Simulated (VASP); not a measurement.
Input of a VASP 6.6.1 run:

The input INCAR:

```
PREC     = Accurate       # precision mode
ENCUT    = 500            # plane-wave cutoff, eV
EDIFF    = 1E-7           # SCF threshold, eV
ISMEAR   = 0              # smearing method
SIGMA    = 0.05           # smearing width, eV
LREAL    = F              # projectors in reciprocal space
LASPH    = T              # aspherical terms in the spheres
NELM     = 120            # most SCF steps
ALGO     = Normal         # electronic algorithm
ISIF     = 3              # what is computed and relaxed
LWAVE    = F              # write WAVECAR
LCHARG   = F              # write CHGCAR
GGA      = PS             # functional
IBRION   = 2              # ionic algorithm
NSW      = 80             # ionic steps
EDIFFG   = -0.02          # ionic threshold
GGA_COMPAT= F            
NELMIN   = 4
```

Contents of KPOINTS:

```
regular mesh
0
Gamma
  8 8 2
```

POSCAR

```
WS2
1.0
    3.1800000000      0.0000000000      0.0000000000
   -1.5900000000      2.7539607800      0.0000000000
    0.0000000000      0.0000000000     12.5000000000
W S
2 4
Direct
    0.3333333345      0.6666666691      0.2500000000
    0.6666666673      0.3333333345      0.7500000000
    0.3333333345      0.6666666691      0.6250000000
    0.6666666673      0.3333333345      0.1250000000
    0.3333333345      0.6666666691      0.8750000000
    0.6666666673      0.3333333345      0.3750000000
```

Potentials or basis: VASP PAW PBE potentials, release 64 (W_sv, S).

Command:

```console
$ cat potpaw_PBE.64/W_sv/POTCAR potpaw_PBE.64/S/POTCAR > POTCAR
$ mpirun -np 1 vasp_std > vasp.out
```

Question: What does it give for the relaxed cell?

Answer: a = 3.147 Å, b = 3.147 Å, c = 12.539 Å, α = 90.00°, β = 90.00°, γ = 120.00°.

Question: Predict the relaxed volume.

Answer: 17.92 Å³/atom.

Question: Predict the band gap on the k mesh.

Answer: 1.20 eV (least direct gap 2.31 eV).

Forces on the atoms (eV/Å):
```
W    0.000  0.000  0.000
W    0.000  0.000  0.000
S    0.000  0.000  0.018
S    0.000  0.000  0.018
S    0.000  0.000 -0.018
S    0.000  0.000 -0.018
```

Caveat: the PAW data sets were made with another functional, which shifts forces and pressure a little; spin-orbit coupling is left out, which moves the levels of the heavy elements; this functional lacks dispersion, which binds layers or chains, so the pressure and a relaxed spacing across them are unreliable. Expect the measured gap to be larger: semilocal functionals such as PBEsol lack the derivative discontinuity.

Time and hardware: the PBEsol cell relaxation behind this (6 atoms in its input) took 3.4 min (wall time) on one MPI rank of Intel Xeon 8481C. The host was shared with other jobs.
